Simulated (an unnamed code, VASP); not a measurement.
**BAs: VASP beside the unnamed code**

```
B As
1.0
     4.41885    0.00000    0.00000
     0.00000    4.41885    0.00000
     0.00000    0.00000   13.64158
B As
8 8
Direct
  0.35475 0.87139 0.94738
  0.37139 0.14525 0.19738
  0.14525 0.37139 0.80262
  0.87139 0.35475 0.05262
  0.64525 0.12861 0.44738
  0.62861 0.85475 0.69738
  0.85475 0.62861 0.30262
  0.12861 0.64525 0.55262
  0.03108 0.56782 0.93316
  0.06782 0.46892 0.18316
  0.46892 0.06782 0.81684
  0.56782 0.03108 0.06684
  0.96892 0.43218 0.43316
  0.93218 0.53108 0.68316
  0.53108 0.93218 0.31684
  0.43218 0.96892 0.56684
```

Alike in both runs: functional PBE; k mesh 4 × 4 × 2; occupations gaussian, width 0.1 eV; no spin polarisation.

The unnamed code relaxed the structure, and its values are those at the end. VASP's run is a single point on that final structure, the one shown.

```csv
,VASP,unnamed code
version,VASP 6.6.1,unnamed code
potentials or method,"VASP PAW PBE potentials, release 64 (B, As)","scalar-relativistic, plane waves, PAW"
plane-wave cutoff (eV),520,420
valence electrons in the cell,64,144
```

```csv
,VASP,unnamed code,unnamed code less VASP
gap on the k mesh at the Fermi level (eV),none,none,-
pressure (GPa),0.5,0.0,-0.49
rms of the force components (eV/Å),0.024,0.013,-0.0104
```

A gap of «none» marks a metal or a gap that the smearing closes. VASP's potentials hold 64 valence electrons a cell and the unnamed code's 144, so a difference there can come from the potentials and not from the codes.

Time and hardware:

|  | VASP | unnamed code |
| --- | --- | --- |
| wall time | not given | 185 s |
| run on | 1 core | 1 thread |
| processor | AMD EPYC 7R13 (Zen 3) | Arm Neoverse V1 |
| launch command | `mpirun -np 1 vasp_std > vasp.out` | `dft run input.yaml --threads 1 --pin off --max-ram 2560MiB --backend cpu --events-out ev --progress --plain --runs-dir out` |

Each run was timed once on a host shared with other jobs, which can slow it. The unnamed code's time covers its whole relaxation, of 7 steps. The unnamed code was a development build. These times show the scale of the cost.
